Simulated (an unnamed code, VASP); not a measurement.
CS2 in VASP and in the unnamed code

Contents of INCAR:

```
  PREC = Accurate
  ENCUT = 600
  EDIFF = 1E-7
  ISMEAR = 0
  SIGMA = 0.1
  LREAL = F
  LASPH = T
  NELM = 60
  ALGO = Normal
  ISIF = 3
  LWAVE = F
  LCHARG = F
  GGA = PE
  IVDW = 12
  IBRION = 2
  NSW = 90
  EDIFFG = -0.04
```

File KPOINTS:

```
Automatic mesh
0
Gamma
  6 6 4
```

Contents of POSCAR:

```
CS2
1.0
    3.6420804200      0.0000000000      0.0000000000
   -1.8210402100      3.1541341700      0.0000000000
    0.0000000000      0.0000000000      5.7299933800
C S
1 2
Direct
    0.0000000000      0.0000000000      0.0000000000
    0.6666666700      0.3333333300      0.7409464700
    0.3333333300      0.6666666700      0.2590535300
```

Input for the unnamed code:

```yaml
crystal:
  lattice:
    - [3.64208042, 0.0, 0.0]
    - [-1.82104021, 3.15413417, 0.0]
    - [0.0, 0.0, 5.72999338]
  atoms:
    - { symbol: C, position: [0.0, 0.0, 0.0] }
    - { symbol: S, position: [0.66666667, 0.33333333, 0.74094647] }
    - { symbol: S, position: [0.33333333, 0.66666667, 0.25905353] }
basis:
  ecutwfc: 420
kpoints:
  mp_grid: { grid: [6, 6, 4] }
hamiltonian:
  xc: pbe
  dispersion: d3bj
scf:
  occupations: { method: gaussian, width: 0.1 }
  lower_state_search: "off"
output:
  forces: true
  stress: true
  eigenvalues: true
relax:
  adjacent_minimum: "off"
  f_tol: 0.04
  max_steps: 70
  cell: { stress_tol: 0.4 }
```

Alike in both runs: task relaxation of cell and atoms; functional PBE; dispersion D3(BJ); k mesh 6 × 6 × 4; occupations gaussian, width 0.1 eV; no spin polarisation.

```csv
,VASP,unnamed code
version,VASP 6.6.1,unnamed code
potentials or method,"VASP PAW PBE potentials, release 64 (C, S)","scalar-relativistic, plane waves, PAW"
plane-wave cutoff (eV),600,420
valence electrons in the cell,16,16
```

```csv
,VASP,unnamed code,unnamed code less VASP
"gap on the k mesh at the Fermi level, each at its own relaxed structure (eV)",none,none,-
relaxed volume (Å³/atom),13.50,13.59,+0.092
relaxed length of the cell vector where the two differ most in proportion (Å),5.666,5.697,+0.0307
```

A gap of «none» marks a metal or a gap that the smearing closes. The unnamed code's warnings: dispersion switch in reach.

Noted on VASP's run: the volume moved by over 15 %.

Cost of the runs:

|  | VASP | unnamed code |
| --- | --- | --- |
| wall time | not given | 12 s |
| run on | 1 core | 1 thread |
| processor | AMD EPYC 9755 | Arm Neoverse V1 |
| launch command | `mpirun -np 1 vasp_std > vasp.out` | `dft run input.yaml --threads 1 --pin off --max-ram 2560MiB --backend cpu --events-out ev --progress --plain --runs-dir out` |

Each run was timed once on a shared host, so it is rough. The unnamed code's time covers its whole relaxation, of 9 steps. The unnamed code was a development build.
